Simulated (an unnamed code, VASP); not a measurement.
# LaF2 in VASP and in the unnamed code

INCAR

```
SYSTEM = LaF2
PREC = Accurate ; ENCUT = 520
EDIFF = 1E-6 ; ISMEAR = 0
SIGMA = 0.05 ; LREAL = .False.
LASPH = .True. ; NELM = 60
ALGO = Normal ; ISIF = 2
LWAVE = .False. ; LCHARG = .True.
GGA = PE ; LELF = .True.
LVHAR = .True. ; NBANDS = 20
```

Contents of KPOINTS:

```
Automatic mesh
0
Gamma
  10 10 6
  0 0 0
```

Contents of POSCAR:

```
LaF2
1.0
    3.6514084480     -0.0182570422      0.0000000000
   -1.8415152864      3.1713409967      0.0000000000
    0.0000000000      0.0000000000      5.6027531424
La F
1 2
Direct
    0.0000000000      0.0000000000      0.0000000000
    0.3333333333      0.6666666667      0.2401196039
    0.6666666667      0.3333333333      0.7598803961
```

Input for the unnamed code:

```yaml
crystal:
  lattice:
    - [3.651408448, -0.0182570422, 0.0]
    - [-1.8415152864, 3.1713409967, 0.0]
    - [0.0, 0.0, 5.6027531424]
  atoms:
    - { symbol: La, position: [0.0, 0.0, 0.0] }
    - { symbol: F, position: [0.3333333333, 0.6666666667, 0.2401196039] }
    - { symbol: F, position: [0.6666666667, 0.3333333333, 0.7598803961] }
basis:
  ecutwfc: 420
  ecutrho_ratio: 4
kpoints:
  mp_grid: { grid: [10, 10, 6] }
hamiltonian:
  xc: pbe
scf:
  occupations: { method: gaussian, width: 0.05 }
output:
  forces: true
  stress: true
  eigenvalues: true
```

Change from the starting cell: strain e6 = -0.01, atoms carried along.

Alike in both runs: task single point; functional PBE; k mesh 10 × 10 × 6; occupations gaussian, width 0.05 eV; no spin polarisation.

|  | VASP | unnamed code |
| --- | --- | --- |
| version | VASP 6.6.1 | unnamed code |
| potentials or method | VASP PAW PBE potentials, release 64 (La, F), cutoff 520 eV | scalar-relativistic, plane waves, PAW |
| valence electrons in the cell | 25 | 25 |

|  | VASP | unnamed code | unnamed code less VASP |
| --- | --- | --- | --- |
| gap on the k mesh at the Fermi level (eV) | none | none | - |
| pressure (GPa) | -0.2 | 0.0 | +0.26 |
| traceless stress, the component that is largest in VASP (GPa) | 0.24 | 0.24 | +0.001 |
| rms of the force components (eV/Å) | 0.011 | 0.011 | -0.0001 |

Atom by atom the forces differ by 0.003 eV/Å (rms over components). A gap of «none» marks a metal or a gap that the smearing closes. With one functional, cell and mesh, what is left measures potentials, basis and numerics.

Spin-orbit coupling is off throughout.

How long it took:

|  | VASP | unnamed code |
| --- | --- | --- |
| wall time | not given | 8.5 s |
| run on | 1 core | 2 threads |
| processor | Intel Xeon 8259CL | Arm Neoverse V2 |
| launch command | `mpirun -np 1 vasp_std > vasp.out` | `dft run input.yaml --threads 2 --pin off --max-ram 2662MiB --backend cpu --events-out ev --progress --plain --runs-dir out` |

Each run was timed once on a host shared with other jobs, which can slow it. A run may also have computed things that aren't shown. The unnamed code was a development build. These times show the scale of the cost.
